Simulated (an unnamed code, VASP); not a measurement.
**HfBi2O2: VASP beside the unnamed code**

```
Hf Bi O
1.0
     3.24326    0.00000    0.00000
    -1.62163    2.80874    0.00000
     0.00000    0.00000   11.53305
Hf Bi O
1 2 2
Direct
  0.33333 0.66667 0.50000
  0.00000 0.00000 0.86818
  0.00000 0.00000 0.13182
  0.66667 0.33333 0.39895
  0.66667 0.33333 0.60105
```

Alike in both runs: functional PBE; k mesh 12 × 12 × 4; occupations gaussian, width 0.1 eV; no spin polarisation.

The unnamed code relaxed the structure, and its values are those at the end. VASP's run is a single point on that final structure, the one shown.

```csv
,VASP,unnamed code
version,VASP 6.6.1,unnamed code
potentials or method,"VASP PAW PBE potentials, release 64 (Hf_pv, Bi_d, O)","scalar-relativistic, plane waves, PAW"
plane-wave cutoff (eV),520,420
valence electrons in the cell,52,68
```

|  | VASP | unnamed code | unnamed code less VASP |
| --- | --- | --- | --- |
| gap on the k mesh at the Fermi level (eV) | none | none | - |
| pressure (GPa) | -0.7 | 0.0 | +0.73 |
| rms of the force components (eV/Å) | 0.042 | 0.002 | -0.0398 |

A gap of «none» marks a metal or a gap that the smearing closes. The functional is the same, so the differences come from potentials, cutoffs and numerics. VASP's potentials hold 52 valence electrons a cell and the unnamed code's 68, so a difference there can come from the potentials and not from the codes.

Neither program's run includes spin-orbit coupling.

Run times:

|  | VASP | unnamed code |
| --- | --- | --- |
| wall time | not given | 66 s |
| run on | 1 core | 1 thread |
| processor | Intel Xeon Platinum 8259CL (Skylake/Cascade Lake) | Intel Xeon 6975P-C (Granite Rapids) |
| launch command | `mpirun -np 1 vasp_std > vasp.out` | `dft run input.yaml --threads 1 --pin off --max-ram 2560MiB --backend cpu --events-out ev --progress --plain --runs-dir out` |

Each time is that of a single run on a shared host, so it is rough. The unnamed code's time covers its whole relaxation, of 6 steps. The unnamed code was a development build.
